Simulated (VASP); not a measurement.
# CaSe (P1) in VASP: further runs

Runs on CaSe. Level: r2SCAN. Tasks: single point.

All numbers are computed with VASP 6.6.1; they aren't measurements. Logs are shortened: lines on timing, memory, paths and dates and some standing lists are left out, and cuts for length are marked.

### Step 1. The cell of the first run

The typed cell holds 4 atoms: a = 5.006 Å, b = 5.006 Å, c = 5.876 Å, α = 90.00°, β = 90.00°, γ = 120.00°.

### Step 2. Single point, r2SCAN

Contents of POSCAR:

```
CaSe
1.0
    5.0055965840      0.0000000000      0.0000000000
   -2.5027982920      4.3349738028      0.0000000000
    0.0000000000      0.0000000000      5.8757325198
Ca Se
2 2
Direct
    0.3264034137      0.6647994039     -0.0640233364
    0.6699043585      0.3305016513      0.4341220420
    0.3317254775      0.6635680239      0.4397547014
    0.6701483189      0.3388168111      0.9377319307
```

Contents of INCAR.step1:

```
ALGO = Normal
EDIFF = 1E-4
ENCUT = 520
GGA = PE
ISMEAR = -1
LASPH = True
LCHARG = False
LREAL = False
LWAVE = True
NBANDS = 24
NELM = 100
PREC = Accurate
SIGMA = 0.02
```

Contents of INCAR.step2:

```
ALGO = Normal
EDIFF = 1E-6
ENCUT = 520
ISIF = 2
ISMEAR = -1
ISTART = 1
LASPH = True
LCHARG = False
LMIXTAU = True
LREAL = False
LWAVE = False
METAGGA = R2SCAN
NBANDS = 24
NELM = 100
PREC = Accurate
SIGMA = 0.02
```

Contents of KPOINTS:

```
k-points
0
Gamma
  6 6 2
```

Potentials or basis: VASP PAW PBE potentials, release 64 (Ca_sv, Se).

Run with:

```
$ cat potpaw_PBE.64/Ca_sv/POTCAR potpaw_PBE.64/Se/POTCAR > POTCAR
$ cp INCAR.step1 INCAR
$ mpirun -np 1 vasp_std > vasp.out
$ cp INCAR.step2 INCAR
$ mpirun -np 1 vasp_std > vasp.out
```

OUTCAR:

```text
EDIFF = 1E-6
   ENCUT = 520
   ISIF = 2
   ISMEAR = -1
   ISTART = 1
   LASPH = True
   LREAL = False
   METAGGA = R2SCAN
   NELM = 100
   PREC = Accurate

 ion  position               nearest neighbor table
   1  0.326  0.665  0.936-   4 2.84   4 2.90   3 2.92   4 2.92   3 2.96
   2  0.670  0.331  0.434-   3 2.87   3 2.89   3 2.91   4 2.92   4 2.96
   3  0.332  0.664  0.440-   2 2.87   2 2.89   2 2.91   1 2.92   1 2.96
   4  0.670  0.339  0.938-   1 2.84   1 2.90   2 2.92   1 2.92   2 2.96

  LATTYP: Found a hexagonal cell.
 ALAT       =     5.0055965840
 C/A-ratio  =     1.1738326134

  Lattice vectors:

 A1 = (   5.0055965840,   0.0000000000,   0.0000000000)
 A2 = (  -2.5027982920,   4.3349738028,   0.0000000000)
 A3 = (   0.0000000000,   0.0000000000,   5.8757325198)

Analysis of symmetry for initial positions (statically):
=====================================================================
 Subroutine PRICEL returns:
 Original cell was already a primitive cell.

 Routine SETGRP: Setting up the symmetry group for a
 hexagonal supercell.

 Subroutine GETGRP returns: Found  1 space group operations
 (whereof  1 operations were pure point group operations)
 out of a pool of 24 trial point group operations.

The static configuration has the point symmetry C_1 .

Analysis of symmetry for dynamics (positions and initial velocities):
=====================================================================
 Subroutine PRICEL returns:
 Original cell was already a primitive cell.

 Routine SETGRP: Setting up the symmetry group for a
 hexagonal supercell.

 Subroutine GETGRP returns: Found  1 space group operations
 (whereof  1 operations were pure point group operations)
 out of a pool of 24 trial point group operations.

The dynamic configuration has the point symmetry C_1 .

 Subroutine INISYM returns: Found  1 space group operations
 (whereof  1 operations are pure point group operations),
 and found     1 'primitive' translations

----------------------------------------------------------------------------------------

                                     Primitive cell

  volume of cell :     127.4983

  direct lattice vectors                    reciprocal lattice vectors
     5.005596584  0.000000000  0.000000000     0.199776387  0.115340951  0.000000000
    -2.502798292  4.334973803  0.000000000     0.000000000  0.230681902  0.000000000
     0.000000000  0.000000000  5.875732520     0.000000000  0.000000000  0.170191546

  length of vectors
     5.005596584  5.005596584  5.875732520     0.230681902  0.230681902  0.170191546

  position of ions in fractional coordinates (direct lattice)
     0.326403414  0.664799404  0.935976664
     0.669904358  0.330501651  0.434122042
     0.331725478  0.663568024  0.439754701
     0.670148319  0.338816811  0.937731931

  ion indices of the primitive-cell ions
   primitive index   ion index
                 1           1
                 2           2
                 3           3
                 4           4

----------------------------------------------------------------------------------------

 KPOINTS: k-points

Automatic generation of k-mesh.
 Grid dimensions read from file:
 generate k-points for:    6    6    2

 Generating k-lattice:

  Cartesian coordinates                     Fractional coordinates (reciprocal lattice)
     0.033296064  0.019223492  0.000000000     0.166666667 -0.000000000  0.000000000
     0.000000000  0.038446984  0.000000000     0.000000000  0.166666667  0.000000000
     0.000000000  0.000000000  0.085095773     0.000000000  0.000000000  0.500000000

  Length of vectors
     0.038446984  0.038446984  0.085095773

  Shift w.r.t. Gamma in fractional coordinates (k-lattice)
     0.000000000  0.000000000  0.000000000

 Subroutine IBZKPT returns following result:
 ===========================================

 Found     40 irreducible k-points:

 Following reciprocal coordinates:
            Coordinates               Weight
  0.000000  0.000000  0.000000      1.000000
  0.166667  0.000000  0.000000      2.000000
  0.000000  0.166667  0.000000      2.000000
 -0.166667  0.166667  0.000000      2.000000
  0.333333  0.000000  0.000000      2.000000
  0.000000  0.333333  0.000000      2.000000
[... 16 lines left out ...]
  0.000000  0.166667  0.500000      2.000000
 -0.166667  0.166667  0.500000      2.000000
 [... further k-points ...]
   k-points           NKPTS =     40   k-points in BZ     NKDIM =     40   number of bands    NBANDS=     24
   number of dos      NEDOS =    301   number of ions     NIONS =      4
   total plane-waves  NPLWV =  76800
   dimension x,y,z NGX =    40 NGY =   40 NGZ =   48
   dimension x,y,z NGXF=    80 NGYF=   80 NGZF=   96
   ions per type =               2   2
   NGX,Y,Z   is equivalent  to a cutoff of  13.28, 13.28, 13.58 a.u.
   NGXF,Y,Z  is equivalent  to a cutoff of  26.57, 26.57, 27.16 a.u.
 SYSTEM =  unknown system
   PREC   = accura    normal or accurate (medium, high low for compatibility)
   ISTART =      1    job   : 0-new  1-cont  2-samecut
   ICHARG =      0    charge: 1-file 2-atom 10-const
   ISPIN  =      1    spin polarized calculation?
   LNONCOLLINEAR =      F non collinear calculations
   LSORBIT =      F    spin-orbit coupling
   LASPH  =      T    aspherical Exc in radial PAW
   ENCUT  =  520.0 eV  38.22 Ry    6.18 a.u.   9.31  9.31 10.92*2*pi/ulx,y,z
   NELM   =    100;   NELMIN=  2; NELMDL=  0     # of ELM steps
   EDIFF  = 0.1E-05   stopping-criterion for ELM
   LREAL  =      F    real-space projection
   EDIFFG = 0.1E-04   stopping-criterion for IOM
   NSW    =      0    number of steps for IOM
   IBRION =     -1    ionic relax: 0-MD 1-quasi-New 2-CG
   NFREE  =      0    steps in history (QN), initial steepest desc. (CG)
   ISIF   =      2    stress and relaxation
   ISYM   =      2    0-nonsym 1-usesym 2-fastsym
   POTIM  = 0.5000    time-step for ionic-motion
   TEBEG  =    0.0;   TEEND  =   0.0 temperature during run
   PSTRESS=    0.0 pullay stress
   NELECT =      32.0000    total number of electrons
   NUPDOWN=      -1.0000    fix difference up-down
   EMIN   =  10.00;   EMAX   =-10.00  energy-range for DOS
   EFERMI =   0.00;   METHOD = LEGACY
   ISMEAR =    -1;   SIGMA  =   0.02  broadening in eV -4-tet -1-fermi 0-gaus
   EFERMI_NEDOS =   21; number of points for ismear=-14 and -15
   IALGO  =     38    algorithm
   IMIX   =      4    mixing-type and parameters
     AMIX     =   0.40;   BMIX     =  1.00
     AMIX_MAG =   1.60;   BMIX_MAG =  1.00
  volume/ion in A,a.u.               =      31.87       215.10
  Fermi-wavevector in a.u.,A,eV,Ry     =   1.032658  1.951442 14.509028  1.066384
  Thomas-Fermi vector in A             =   2.166867
   LORBIT       =      0    0 simple, 1 ext, 2 COOP (PROOUT), +10 PAW based schemes
   METAGGA = R2SCAN    functional components
   LHFCALC =     F    Hartree Fock is set to
   AEXX    =    0.0000 exact exchange contribution
   IVDW    =     0    specifies the selected vdW correction
   LEPSILON=     F    determine dielectric tensor
   LRPA    =     F    only Hartree local field effects (RPA)
 non-spin polarized calculation
  energy-cutoff  :      520.00
  volume of cell :      127.50
 maximum number of plane-waves:      3450
 NGX is ok and might be reduce to    40
   NGX = 19   NGY = 19   NGZ = 21

 number of electron      32.0000000 magnetization

 Free energy of the ion-electron system (eV)
  ---------------------------------------------------
  ext. energy  EPLUGINS =         0.00000000
  ---------------------------------------------------
  free energy    TOTEN  =       -51.31798864 eV

  energy without entropy =      -51.31798864  energy(sigma->0) =      -51.31798864

 E-fermi :   1.3669     XC(G=0):  -8.4487

 val. band max:        0.9114760376   @ k =   0.0000   0.0000   0.0000
 cond. band min:       3.7987697025   @ k =   0.3333   0.3333   0.0000
 fundamental gap:      2.8872936649
 Fermi energy:         1.3668976058

 k-point     1 :       0.0000    0.0000    0.0000
  band No.  band energies     occupation
      1     -40.5491      2.00000
      2     -40.5406      2.00000
      3     -20.7134      2.00000
      4     -20.7119      2.00000
      5     -20.7112      2.00000
      6     -20.6862      2.00000
[... 16 lines left out ...]
     23       6.8358      0.00000
     24       7.3489      0.00000

 k-point     2 :       0.1667    0.0000    0.0000
  band No.  band energies     occupation
      1     -40.5485      2.00000
      2     -40.5410      2.00000
      3     -20.7172      2.00000
      4     -20.7150      2.00000
      5     -20.7063      2.00000
      6     -20.6887      2.00000
[... 16 lines left out ...]
     23       6.8855      0.00000
     24       6.9237      0.00000

 k-point     3 :       0.0000    0.1667    0.0000
  band No.  band energies     occupation
      1     -40.5485      2.00000
      2     -40.5410      2.00000
      3     -20.7178      2.00000
      4     -20.7140      2.00000
      5     -20.7066      2.00000
      6     -20.6920      2.00000
[... 16 lines left out ...]
     23       6.8757      0.00000
     24       6.9457      0.00000

 k-point     4 :      -0.1667    0.1667    0.0000
  band No.  band energies     occupation
      1     -40.5485      2.00000
      2     -40.5410      2.00000
      3     -20.7170      2.00000
      4     -20.7149      2.00000
      5     -20.7068      2.00000
      6     -20.6924      2.00000
[... 16 lines left out ...]
     23       6.8768      0.00000
     24       6.9843      0.00000

 k-point     5 :       0.3333    0.0000    0.0000
  band No.  band energies     occupation
      1     -40.5469      2.00000
      2     -40.5421      2.00000
      3     -20.7261      2.00000
      4     -20.7195      2.00000
      5     -20.7035      2.00000
      6     -20.6938      2.00000
[... 451 lines left out ...]
 k-point    22 :       0.1667    0.0000    0.5000
  band No.  band energies     occupation
      1     -40.5455      2.00000
      2     -40.5440      2.00000
      3     -20.7175      2.00000
      4     -20.7165      2.00000
      5     -20.7007      2.00000
      6     -20.7001      2.00000
[... 16 lines left out ...]
     23       6.9077      0.00000
     24       6.9314      0.00000

 k-point    23 :       0.0000    0.1667    0.5000
  band No.  band energies     occupation
      1     -40.5455      2.00000
      2     -40.5440      2.00000
      3     -20.7180      2.00000
      4     -20.7172      2.00000
      5     -20.6999      2.00000
      6     -20.6968      2.00000
[... 16 lines left out ...]
     23       6.9266      0.00000
     24       6.9488      0.00000

 k-point    24 :      -0.1667    0.1667    0.5000
  band No.  band energies     occupation
      1     -40.5455      2.00000
      2     -40.5440      2.00000
      3     -20.7174      2.00000
      4     -20.7166      2.00000
      5     -20.6989      2.00000
      6     -20.6981      2.00000
[... 16 lines left out ...]
     23       6.9080      0.00000
     24       6.9285      0.00000

 [... further k-points ...]
[... 5 lines left out ...]
  --------------------------------------------------------------------------------------
  -------------------------------------------------------------------------------------
  Total        0.3274906     -0.0675488      0.5652277      0.3015784     -0.0023780     -0.0013806
  in kB        4.1153334     -0.8488367      7.1028011      3.7897138     -0.0298820     -0.0173486
  external PRESSURE =       3.4564326 kB  Pullay stress =       0.0000000 kB

 VOLUME and BASIS-vectors are now :
 -----------------------------------------------------------------------------
  energy-cutoff  :      520.00
  volume of cell :      127.50
      direct lattice vectors                 reciprocal lattice vectors
     5.005596584  0.000000000  0.000000000     0.199776387  0.115340951  0.000000000
    -2.502798292  4.334973803  0.000000000     0.000000000  0.230681902  0.000000000
     0.000000000  0.000000000  5.875732520     0.000000000  0.000000000  0.170191546

 POSITION                                       TOTAL-FORCE (eV/Angst)
 -----------------------------------------------------------------------------------
     -0.03001      2.88189      5.49955         0.152542      0.110745      0.060771
      2.52609      1.43272      2.55078        -0.104674      0.003052      0.089209
     -0.00029      2.87655      2.58388         0.078082      0.026948     -0.101497
      2.50650      1.46876      5.50986        -0.125950     -0.140745     -0.048484
 -----------------------------------------------------------------------------------
    total drift:                               -0.001293     -0.002409      0.006158

  FREE ENERGIE OF THE ION-ELECTRON SYSTEM (eV)
  ---------------------------------------------------
  free  energy   TOTEN  =       -51.3179886390 eV

  energy  without entropy=      -51.3179886390  energy(sigma->0) =      -51.31798864
```

It took 7.1 min on 1 thread of Intel Xeon Platinum 8259CL at 2.50GHz (Skylake/Cascade Lake), shared host; peak memory 0.35 GiB.

What came out:

- Free energy: -51.3180 eV
- Pressure: 0.3 GPa
- Largest force: 0.198 eV/Å
- Band gap on the k mesh: 2.89 eV, indirect (least direct gap 3.04 eV)

Forces on the atoms (eV/Å):
```
Ca   0.153  0.111  0.061
Ca  -0.105  0.003  0.089
Se   0.078  0.027 -0.101
Se  -0.126 -0.141 -0.048
```

Caveat: the k points lie up to 0.53 Å⁻¹ apart; the PAW data sets were made with another functional, which shifts forces and pressure a little. A k mesh can miss the band edges.

### Step 3. Single point, r2SCAN

Contents of POSCAR:

```
CaSe
1.0
    5.0055965840      0.0000000000      0.0000000000
   -2.5027982920      4.3349738028      0.0000000000
    0.0000000000      0.0000000000      5.8757325198
Ca Se
2 2
Direct
    0.3205943186      0.6635811728     -0.0652839452
    0.6726104363      0.3276954059      0.4311230968
    0.3303576458      0.6605534728      0.4417881500
    0.6730908444      0.3438735890      0.9378604253
```

Contents of INCAR.step1:

```
SYSTEM = CaSe
ALGO = Normal ; EDIFF = 1E-4
ENCUT = 520 ; GGA = PE
ISMEAR = -1 ; LASPH = .TRUE.
LCHARG = .FALSE. ; LREAL = .FALSE.
LWAVE = .TRUE. ; NBANDS = 24
NELM = 80 ; PREC = Accurate
SIGMA = 0.02
```

Contents of INCAR.step2:

```
SYSTEM = CaSe
ALGO = Normal ; EDIFF = 1E-7
ENCUT = 520 ; ISIF = 2
ISMEAR = -1 ; ISTART = 1
LASPH = .TRUE. ; LCHARG = .TRUE.
LELF = .TRUE. ; LMIXTAU = .TRUE.
LREAL = .FALSE. ; LVHAR = .TRUE.
LWAVE = .FALSE. ; METAGGA = R2SCAN
NBANDS = 24 ; NELM = 80
PREC = Accurate ; SIGMA = 0.02
```

Contents of KPOINTS:

```
k-points
0
G
  6 6 2
  0 0 0
```

Potentials or basis: VASP PAW PBE potentials, release 64 (Ca_sv, Se).

Run with:

```
$ cat potpaw_PBE.64/Ca_sv/POTCAR potpaw_PBE.64/Se/POTCAR > POTCAR
$ cp INCAR.step1 INCAR
$ mpirun -np 1 vasp_std > vasp.out
$ cp INCAR.step2 INCAR
$ mpirun -np 1 vasp_std > vasp.out
```

OUTCAR:

```text
SYSTEM = CaSe
   EDIFF = 1E-7
   ENCUT = 520
   ISIF = 2
   ISMEAR = -1
   ISTART = 1
   LASPH = .TRUE.
   LREAL = .FALSE.
   METAGGA = R2SCAN
   NELM = 80
   PREC = Accurate

 ion  position               nearest neighbor table
   1  0.321  0.664  0.935-   4 2.81   3 2.90   4 2.92   4 2.95   3 2.98
   2  0.673  0.328  0.431-   3 2.85   3 2.89   4 2.90   3 2.93   4 2.98
   3  0.330  0.661  0.442-   2 2.85   2 2.89   1 2.90   2 2.93   1 2.98
   4  0.673  0.344  0.938-   1 2.81   2 2.90   1 2.92   1 2.95   2 2.98

  LATTYP: Found a hexagonal cell.
 ALAT       =     5.0055965840
 C/A-ratio  =     1.1738326134

  Lattice vectors:

 A1 = (   5.0055965840,   0.0000000000,   0.0000000000)
 A2 = (  -2.5027982920,   4.3349738028,   0.0000000000)
 A3 = (   0.0000000000,   0.0000000000,   5.8757325198)

Analysis of symmetry for initial positions (statically):
=====================================================================
 Subroutine PRICEL returns:
 Original cell was already a primitive cell.

 Routine SETGRP: Setting up the symmetry group for a
 hexagonal supercell.

 Subroutine GETGRP returns: Found  1 space group operations
[... 164 lines left out ...]
  ---------------------------------------------------
  free energy    TOTEN  =       -51.29815391 eV

  energy without entropy =      -51.29815391  energy(sigma->0) =      -51.29815391

 E-fermi :   1.3615     XC(G=0):  -8.4481

 val. band max:        0.9064195105   @ k =   0.0000   0.0000   0.0000
 cond. band min:       3.8039834965   @ k =   0.3333   0.3333   0.0000
 fundamental gap:      2.8975639860
 Fermi energy:         1.3615252175

 k-point     1 :       0.0000    0.0000    0.0000
  band No.  band energies     occupation
      1     -40.5475      2.00000
      2     -40.5375      2.00000
      3     -20.7125      2.00000
      4     -20.7102      2.00000
      5     -20.7096      2.00000
      6     -20.6865      2.00000
[... 637 lines left out ...]
     23       6.8895      0.00000
     24       6.9314      0.00000

 [... further k-points ...]
[... 5 lines left out ...]
  --------------------------------------------------------------------------------------
  -------------------------------------------------------------------------------------
  Total        0.5595247     -0.1887274      0.6103531      0.5671236     -0.0078799     -0.0052206
  in kB        7.0311362     -2.3715989      7.6698590      7.1266255     -0.0990205     -0.0656040
  external PRESSURE =       4.1097987 kB  Pullay stress =       0.0000000 kB

 VOLUME and BASIS-vectors are now :
 -----------------------------------------------------------------------------
  energy-cutoff  :      520.00
  volume of cell :      127.50
      direct lattice vectors                 reciprocal lattice vectors
     5.005596584  0.000000000  0.000000000     0.199776387  0.115340951  0.000000000
    -2.502798292  4.334973803  0.000000000     0.000000000  0.230681902  0.000000000
     0.000000000  0.000000000  5.875732520     0.000000000  0.000000000  0.170191546

 POSITION                                       TOTAL-FORCE (eV/Angst)
 -----------------------------------------------------------------------------------
     -0.05604      2.87661      5.49214         0.300403      0.205198      0.114093
      2.54666      1.42055      2.53316        -0.196791      0.004667      0.164946
      0.00040      2.86348      2.59583         0.141539      0.055511     -0.190164
      2.50858      1.49068      5.51062        -0.245151     -0.265376     -0.088876
 -----------------------------------------------------------------------------------
    total drift:                                0.000140      0.000413      0.004508

  FREE ENERGIE OF THE ION-ELECTRON SYSTEM (eV)
  ---------------------------------------------------
  free  energy   TOTEN  =       -51.2981539088 eV

  energy  without entropy=      -51.2981539088  energy(sigma->0) =      -51.29815391
```

Wall time 7.7 min (1 thread of Intel Xeon Platinum 8259CL at 2.50GHz (Skylake/Cascade Lake), shared host); peak memory 0.34 GiB.

Results:

* Free energy: -51.2982 eV
* Pressure: 0.4 GPa
* Largest force: 0.381 eV/Å
* Band gap on the k mesh: 2.90 eV, indirect (least direct gap 3.04 eV)

Forces on the atoms (eV/Å):
```
Ca   0.300  0.205  0.114
Ca  -0.197  0.005  0.165
Se   0.142  0.056 -0.190
Se  -0.245 -0.265 -0.089
```

Stress tensor (GPa, compression positive):
```
 0.70  0.71 -0.01
 0.71 -0.24 -0.01
-0.01 -0.01  0.77
```

Caveat: the k points lie up to 0.53 Å⁻¹ apart; the PAW data sets were made with another functional, which shifts forces and pressure a little. A k mesh can miss the band edges.
